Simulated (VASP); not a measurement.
# Sn4O7 (a cell with a defect) in VASP: a series of runs, part 2 of 2

VASP 6.6.1. Earlier steps stand in the parts before.

## (5) Single point, PBE+D3(BJ)

File INCAR:

```
SYSTEM = Sn4O7
PREC = Accurate ; ENCUT = 520
EDIFF = 1E-6 ; ISMEAR = 0
SIGMA = 0.05 ; LREAL = .FALSE.
LASPH = .TRUE. ; NELM = 60
ALGO = Normal ; ISIF = 2
LWAVE = .FALSE. ; LCHARG = .FALSE.
GGA = PE ; IVDW = 12
NELECT = 96.0 ; NBANDS = 60
KPAR = 4
```

File KPOINTS:

```
Automatic mesh
0
G
  6 6 6
  0 0 0
```

File POSCAR:

```
Sn4O7
1.0
    3.2375465924      1.8691983966      4.2928880043
   -3.2375465924      1.8691983966      4.2928880043
    0.0000000000     -3.7383967932      4.2928880043
Sn O
4 7
Direct
    0.8647861010      0.8647861010      0.8647861010
    0.3647882246      0.3647882246      0.8647861258
    0.3647882246      0.8647861258      0.3647882246
    0.8647861258      0.3647882246      0.3647882246
    0.6211712003      0.1211725069      0.6211712003
    0.6211712003      0.6211712003      0.1211725069
    0.6084038764      0.6084038764      0.6084038764
    0.1211729409      0.1211729409      0.1211729409
    0.0729579234      0.1313391600      0.5729615476
    0.1084008301      0.6084039388      0.1084008301
    0.6084039388      0.1084008301      0.1084008301
```

Potentials or basis: VASP PAW PBE potentials, release 64 (Sn_d, O).

The run is started by

```console
cat potpaw_PBE.64/Sn_d/POTCAR potpaw_PBE.64/O/POTCAR > POTCAR
mpirun -np 4 vasp_std > vasp.out
```

OUTCAR:

```text
SYSTEM = Sn4O7
   PREC = Accurate
   ENCUT = 520
   EDIFF = 1E-6
   ISMEAR = 0
   LREAL = .FALSE.
   LASPH = .TRUE.
   NELM = 60
   ISIF = 2
   GGA = PE
   IVDW = 12
   NELECT = 96.0
 IVDW          = 12

 ion  position               nearest neighbor table
   1  0.865  0.865  0.865-  10 2.12  11 2.12   6 2.12   5 2.12   9 2.14   4 3.24   3 3.24   4 3.24
                             3 3.24   2 3.24   2 3.24
   2  0.365  0.365  0.865-   5 2.12   7 2.12   8 2.12  10 2.12  11 2.12   4 3.24   3 3.24   1 3.24
                             1 3.24   4 3.24   3 3.24
   3  0.365  0.865  0.365-   6 2.12   7 2.12   8 2.12  11 2.12   9 2.14   2 3.24   4 3.24   1 3.24
                             1 3.24   2 3.24   4 3.24
   4  0.865  0.365  0.365-   9 1.83   5 2.12   6 2.12   7 2.12   8 2.12  10 2.12   2 3.24   3 3.24
                             1 3.24   1 3.24   2 3.24   3 3.24
   5  0.621  0.121  0.621-   4 2.12   2 2.12   1 2.12
   6  0.621  0.621  0.121-   3 2.12   4 2.12   1 2.12
   7  0.608  0.608  0.608-   2 2.12   3 2.12   4 2.12
   8  0.121  0.121  0.121-   2 2.12   3 2.12   4 2.12
   9  0.073  0.131  0.573-   4 1.83   1 2.14   3 2.14
  10  0.108  0.608  0.108-   1 2.12   4 2.12   2 2.12
[... 1723 lines left out ...]
     60      14.2800      0.00000

 [... further k-points ...]

------------------------ aborting loop because EDIFF is reached ----------------------------------------

 Edisp (eV)   -2.20465

 E8    (eV) :    -0.8916

  FORCE on cell =-STRESS in cart. coord.  units (eV):
  Direction    XX          YY          ZZ          XY          YZ          ZX
  --------------------------------------------------------------------------------------
  -------------------------------------------------------------------------------------
  Total     -15.39306   -17.13314   -23.69062    -1.50695    -1.79822     3.11461
  in kB    -158.22075  -176.10644  -243.50886   -15.48947   -18.48339    32.01417
  external pressure =     -192.61 kB  Pullay stress =        0.00 kB

 VOLUME and BASIS-vectors are now :
 -----------------------------------------------------------------------------
  energy-cutoff  :      520.00
  volume of cell :      155.87
      direct lattice vectors                 reciprocal lattice vectors
     3.237546592  1.869198397  4.292888004     0.154437932  0.089164782  0.077647806
    -3.237546592  1.869198397  4.292888004    -0.154437932  0.089164782  0.077647806
     0.000000000 -3.738396793  4.292888004     0.000000000 -0.178329563  0.077647806

 POSITION                                       TOTAL-FORCE (eV/Angst)
 -----------------------------------------------------------------------------------
      0.00000      0.00000     11.13729        -2.760756     -1.392357      1.181861
      0.00000     -1.86919      6.84442         2.620354     -1.512862      1.071299
     -1.61877      0.93460      6.84442        -0.174561      3.087063      1.181861
      1.61877      0.93460      6.84442        -3.733185      2.155355     -3.901713
      1.61877     -0.93460      5.85342        -0.543195     -0.435841     -0.792801
      0.00000      1.86919      5.85342         0.125133     -0.072246     -0.300246
      0.00000      0.00000      7.83543        -1.493054     -0.654365     -0.368011
      0.00000      0.00000      1.56055         0.105852      0.688342     -0.792801
     -0.18901     -1.76009      3.33668         5.987524     -3.456899      3.253387
     -1.61878      0.93461      3.54252        -0.179831      1.620206     -0.368011
      1.61878      0.93461      3.54252         0.045719     -0.026396     -0.164826
 -----------------------------------------------------------------------------------
    total drift:                                0.025475      0.044030      0.000255

  FREE ENERGIE OF THE ION-ELECTRON SYSTEM (eV)
  ---------------------------------------------------
  free  energy   TOTEN  =       -76.6233723500 eV

  energy  without entropy=      -76.6228653597  energy(sigma->0) =      -76.62311885
```

OSZICAR:

```text
N       E                     dE             d eps       ncg     rms          rms(c)
DAV:   1     0.142436406911E+04    0.14244E+04   -0.44703E+04  9148   0.246E+03
DAV:   2     0.221076952790E+03   -0.12033E+04   -0.11409E+04  8512   0.740E+02
DAV:   3    -0.588998391105E+02   -0.27998E+03   -0.26718E+03  8968   0.268E+02
DAV:   4    -0.838048370199E+02   -0.24905E+02   -0.24367E+02  9728   0.869E+01
DAV:   5    -0.847247524862E+02   -0.91992E+00   -0.91478E+00  9288   0.171E+01    0.197E+01
DAV:   6    -0.743661994339E+02    0.10359E+02   -0.31460E+01 12596   0.729E+01    0.773E+00
DAV:   7    -0.745361120837E+02   -0.16991E+00   -0.49279E+00  8912   0.106E+01    0.438E+00
DAV:   8    -0.744578737632E+02    0.78238E-01   -0.71563E-01 12276   0.654E+00    0.162E+00
DAV:   9    -0.744205118625E+02    0.37362E-01   -0.10435E-01 12876   0.320E+00    0.581E-01
DAV:  10    -0.744171176808E+02    0.33942E-02   -0.37088E-02 11020   0.139E+00    0.264E-01
DAV:  11    -0.744179710459E+02   -0.85337E-03   -0.84010E-03  9968   0.568E-01    0.138E-01
DAV:  12    -0.744186435809E+02   -0.67254E-03   -0.15562E-03  9568   0.253E-01    0.646E-02
DAV:  13    -0.744186455549E+02   -0.19740E-05   -0.21195E-04 10404   0.154E-01    0.367E-02
DAV:  14    -0.744187049676E+02   -0.59413E-04   -0.83719E-05  8716   0.464E-02    0.163E-02
DAV:  15    -0.744187195710E+02   -0.14603E-04   -0.16383E-05  9496   0.293E-02    0.539E-03
DAV:  16    -0.744187216721E+02   -0.21010E-05   -0.38060E-06  8312   0.136E-02    0.353E-03
DAV:  17    -0.744187217572E+02   -0.85147E-07   -0.13967E-06  5996   0.104E-02
   1 F= -.76623372E+02 E0= -.76623119E+02  d E =-.506990E-03
```

stdout:

```text
POSCAR found type information on POSCAR SnO
 POSCAR found :  2 types and      11 ions
 scaLAPACK will be used
 LDA part: xc-table for (Slater+PW92), standard interpolation
 POSCAR, INCAR and KPOINTS ok, starting setup
 FFT: planning ... GRIDC
 FFT: planning ... GRID_SOFT
 FFT: planning ... GRID
 WAVECAR not read
 entering main loop
 the old and the new charge density differ
 old charge density:    98.00000 new   96.00000
BRMIX: very serious problems
 the old and the new charge density differ
 old charge density:    98.00000 new   96.00000
BRMIX: very serious problems
 the old and the new charge density differ
 old charge density:    98.00000 new   96.00000
BRMIX: very serious problems
 the old and the new charge density differ
 old charge density:    98.00000 new   96.00000
    0.197E+01
```

Wall time 4.4 min (4 MPI ranks of Oxide Virtual Turin-like, shared host); peak memory 0.54 GiB.

What came out:

```yaml
Free_energy: -76.6234 eV
Largest_force: 7.641 eV/Å
Dispersion_energy_per_atom: -0.200 eV
```

Forces in eV/Å, atoms in the order of the input:
```
Sn  -2.761 -1.392  1.182
Sn   2.620 -1.513  1.071
Sn  -0.175  3.087  1.182
Sn  -3.733  2.155 -3.902
O   -0.543 -0.436 -0.793
O    0.125 -0.072 -0.300
O   -1.493 -0.654 -0.368
O    0.106  0.688 -0.793
O    5.988 -3.457  3.253
O   -0.180  1.620 -0.368
O    0.046 -0.026 -0.165
```

Caveat: the cell carries a net charge on a neutralising background, which shifts energy and pressure; the cell differs from its parent crystal (atoms taken out, atom 9 moved 0.000 of the way to it and -0.300 Å across, host rigid); the cell is charged against a uniform background, so pressure and absolute levels hang on convention; spin-orbit coupling is left out, which moves the levels of the heavy elements.

## (6) Single point, PBE+D3(BJ)

File INCAR:

```
PREC = Accurate
ENCUT = 520
EDIFF = 1E-6
ISMEAR = 0
SIGMA = 0.05
LREAL = F
LASPH = T
NELM = 60
ALGO = Normal
ISIF = 2
LWAVE = F
LCHARG = T
GGA = PE
IVDW = 12
LVHAR = T
NBANDS = 60
NELECT = 96.0
KPAR = 4
```

File KPOINTS:

```
regular mesh
0
Gamma
  6 6 6
```

POSCAR: that of step 5 with these lines changed.

```diff
@@ -16,3 +16,3 @@
     0.1211729409      0.1211729409      0.1211729409
-    0.0729579234      0.1313391600      0.5729615476
+    0.1105298686      0.0271796508      0.6105322413
     0.1084008301      0.6084039388      0.1084008301
```

Potentials or basis: VASP PAW PBE potentials, release 64 (Sn_d, O).

The run is started by

```console
cat potpaw_PBE.64/Sn_d/POTCAR potpaw_PBE.64/O/POTCAR > POTCAR
mpirun -np 4 vasp_std > vasp.out
```

Run time: 7.3 min. Hardware: 4 MPI ranks of Oxide Virtual Turin-like, shared host; peak memory 0.54 GiB.

The run converged. Its results:

```yaml
Free_energy: -77.2545 eV
Largest_force: 6.263 eV/Å
Dispersion_energy_per_atom: -0.200 eV
```

Forces in eV/Å, atoms in the order of the input:
```
Sn  -3.018 -5.478 -0.324
Sn   2.730 -1.576  1.605
Sn   3.235  5.353 -0.324
Sn  -0.168  0.097 -2.064
O   -0.396  0.269 -0.201
O    0.118 -0.068 -0.287
O   -0.548 -0.559 -0.311
O   -0.431  0.209 -0.201
O   -1.655  0.956  2.617
O    0.210  0.754 -0.311
O   -0.079  0.045 -0.198
```

Levels at points of the mesh, in eV from the Fermi level:
```
           k point  band 45  band 46  band 47  band 48  band 49  band 50  band 51  band 52
(0.00, 0.00, 0.00)    -0.93    -0.59    -0.49    -0.44     0.04     3.27     3.72     4.20
(0.50, 0.00, 0.00)    -0.88    -0.74    -0.55    -0.09     1.18     2.49     3.90     4.16
(0.00, 0.50, 0.00)    -1.05    -0.60    -0.57    -0.10     1.09     2.57     4.06     4.24
(0.50, 0.50, 0.00)    -1.26    -1.13    -0.67    -0.30     1.61     2.75     3.76     4.10
(0.50, 0.00, 0.50)    -1.22    -0.95    -0.58    -0.30     1.57     2.72     3.87     3.92
(0.50, 0.50, 0.50)    -1.37    -1.35    -1.27    -1.25     1.14     3.43     3.71     4.01
```

Caveat: the cell carries a net charge on a neutralising background, which shifts energy and pressure; the cell differs from its parent crystal (atoms taken out, atom 9 moved 0.167 of the way to it and -0.000 Å across, host rigid); the cell is charged against a uniform background, so pressure and absolute levels hang on convention; spin-orbit coupling is left out, which moves the levels of the heavy elements.

## (7) Single point, PBE+D3(BJ)

File INCAR:

```
  ALGO = Normal
  EDIFF = 1E-7
  ENCUT = 520
  GGA = PE
  ISIF = 2
  ISMEAR = 0
  IVDW = 12
  KPAR = 4
  LASPH = T
  LCHARG = T
  LREAL = F
  LVHAR = T
  LWAVE = F
  NBANDS = 60
  NELECT = 96.0
  NELM = 100
  PREC = Accurate
  SIGMA = 0.05
```

File KPOINTS:

```
k-points
0
Gamma
  6 6 6
```

POSCAR: that of step 6 with these lines changed.

```diff
@@ -16,3 +16,3 @@
     0.1211729409      0.1211729409      0.1211729409
-    0.1105298686      0.0271796508      0.6105322413
+    0.0396440552      0.0730563106      0.5396474589
     0.1084008301      0.6084039388      0.1084008301
```

The run is started by

```console
cat potpaw_PBE.64/Sn_d/POTCAR potpaw_PBE.64/O/POTCAR > POTCAR
mpirun -np 4 vasp_std > vasp.out
```

It took 3.7 min on 4 MPI ranks of Oxide Virtual Turin-like, shared host; peak memory 0.54 GiB.

The run converged. Its results:

```
Free energy                : -75.0316 eV
Largest force              : 10.814 eV/Å
Dispersion energy per atom : -0.200 eV
```

Forces in eV/Å, atoms in the order of the input:
```
Sn  -2.685 -3.786  0.584
Sn   2.789 -1.610  0.820
Sn   1.937  4.219  0.584
Sn  -6.835  3.946 -3.388
O   -2.254 -1.138 -1.338
O    0.132 -0.076 -0.324
O   -1.187 -0.526 -0.173
O   -0.141  2.522 -1.338
O    8.386 -4.842  4.814
O   -0.138  1.291 -0.173
O   -0.003  0.002 -0.067
```

Levels at points of the mesh, in eV from the Fermi level:
```csv
k point,band 44,band 45,band 46,band 47,band 48,band 49,band 50,band 51,band 52,band 53
"(0.00, 0.00, 0.00)",-0.85,-0.77,-0.70,-0.54,-0.20,0.05,3.42,3.57,3.97,5.22
"(0.50, 0.00, 0.00)",-0.87,-0.80,-0.55,-0.44,-0.07,1.03,2.24,3.60,4.95,5.53
"(0.00, 0.50, 0.00)",-1.11,-0.73,-0.59,-0.26,-0.10,0.79,2.59,3.70,4.86,5.27
"(0.50, 0.50, 0.00)",-1.22,-1.07,-0.83,-0.60,-0.18,1.29,2.54,3.51,5.09,5.54
"(0.50, 0.00, 0.50)",-1.26,-0.83,-0.76,-0.37,-0.33,1.49,2.58,3.39,4.50,5.91
"(0.50, 0.50, 0.50)",-1.32,-1.32,-1.14,-1.09,-0.62,0.76,3.47,3.56,4.22,5.62
```

Caveat: the cell carries a net charge on a neutralising background, which shifts energy and pressure; the cell differs from its parent crystal (atoms taken out, atom 9 moved 0.167 of the way to it and -0.600 Å across, host rigid); the cell is charged against a uniform background, so pressure and absolute levels hang on convention; spin-orbit coupling is left out, which moves the levels of the heavy elements.
